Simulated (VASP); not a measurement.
Write the native input for VASP 6.6.1 that does the following.

```
Task                   : single point
Functional             : PBE
Potentials or basis    : VASP PAW PBE potentials, release 64 (K_sv, Br)
Cutoff                 : 500 eV
k mesh                 : 6 × 6 × 6
Occupations            : fermi-dirac, width 0.01 eV
Spin                   : no spin polarisation
Dipole correction      : no
Further INCAR settings : ALGO = Normal; EDIFF = 1e-06; NBANDS = 15
```

The structure of KBr lies in POSCAR:

```
KBr
1.0
    0.0000000000      3.3570752178      3.3570752178
    3.3570752178      0.0000000000      3.3570752178
    3.3570752178      3.3570752178      0.0000000000
K Br
1 1
Direct
    0.0000000000      0.0000000000      0.0000000000
    0.5000000000      0.5000000000      0.5000000000
```

The input as run:

INCAR

```
PREC = Accurate ; ENCUT = 500
EDIFF = 1E-6 ; ISMEAR = -1
SIGMA = 0.01 ; LREAL = False
LASPH = True ; NELM = 120
ALGO = Normal ; ISIF = 2
LWAVE = False ; LCHARG = False
GGA = PE ; NBANDS = 15
GGA_COMPAT = False
```

KPOINTS

```
regular mesh
0
Gamma
  6 6 6
```

Potentials or basis: VASP PAW PBE potentials, release 64 (K_sv, Br).

Run with:

```console
$ cat potpaw_PBE.64/K_sv/POTCAR potpaw_PBE.64/Br/POTCAR > POTCAR
$ mpirun -np 1 vasp_std > vasp.out
```

It gave:

The pressure is 0.0 GPa. The band gap on the k mesh is 4.30 eV.

It took 24 s on 1 thread of AMD EPYC 7R13 Processor (Zen 3), with other jobs on the host, peak memory 0.17 GiB.
